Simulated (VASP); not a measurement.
A run of VASP 6.6.1 is set up as follows.

INCAR

```
SYSTEM = TaMo2C3
  ALGO = Normal
  EDIFF = 1E-6
  ENCUT = 600
  GGA = PE
  GGA_COMPAT = .False.
  ISIF = 2
  ISMEAR = 0
  LASPH = .True.
  LCHARG = .False.
  LREAL = .False.
  LWAVE = .False.
  NBANDS = 34
  NELM = 120
  PREC = Accurate
  SIGMA = 0.1
```

KPOINTS

```
k-points
0
Gamma
  6 6 2
  0 0 0
```

Contents of POSCAR:

```
TaMo2C3
1.0
    2.9530860352      0.0000000000      0.0000000000
   -1.4765430176      2.5574475260      0.0000000000
    0.0000000000      0.0000000000      8.5673160486
Ta Mo C
1 2 3
Direct
    0.0000000000      0.0000000000      0.0000000000
    0.0000000000      0.0000000000      0.3354787557
    0.0000000000      0.0000000000      0.6645212443
    0.3333333333      0.6666666667      0.1753947338
    0.3333333333      0.6666666667      0.8246052662
    0.3333333333      0.6666666667      0.5000000000
```

Potentials or basis: VASP PAW PBE potentials, release 64 (Ta_pv, Mo_sv, C).

Launch:

```console
$ cat potpaw_PBE.64/Ta_pv/POTCAR potpaw_PBE.64/Mo_sv/POTCAR potpaw_PBE.64/C/POTCAR > POTCAR
$ mpirun -np 1 vasp_std > vasp.out
```

Problem. Estimate the largest force.

Solution. 0.024 eV/Å.

Problem. What does it give for the pressure?

Solution. 0.3 GPa.

Forces in eV/Å, atoms in the order of the input:
```
Ta   0.000  0.000  0.000
Mo   0.000  0.000  0.005
Mo   0.000  0.000 -0.005
C    0.000  0.000  0.024
C    0.000  0.000 -0.024
C    0.000  0.000  0.000
```

Caveat: the k points lie up to 0.41 Å⁻¹ apart, too coarse for converged energies and pressures of a metal; an odd number of electrons without spin polarisation forces a metal; a magnetic or distorted state may lie lower.

Run time: the PBE single point behind this (6 atoms in its input) needed 32 s of wall time on one MPI rank of Intel Xeon 8481C. The host was shared with other jobs, which can slow a run.
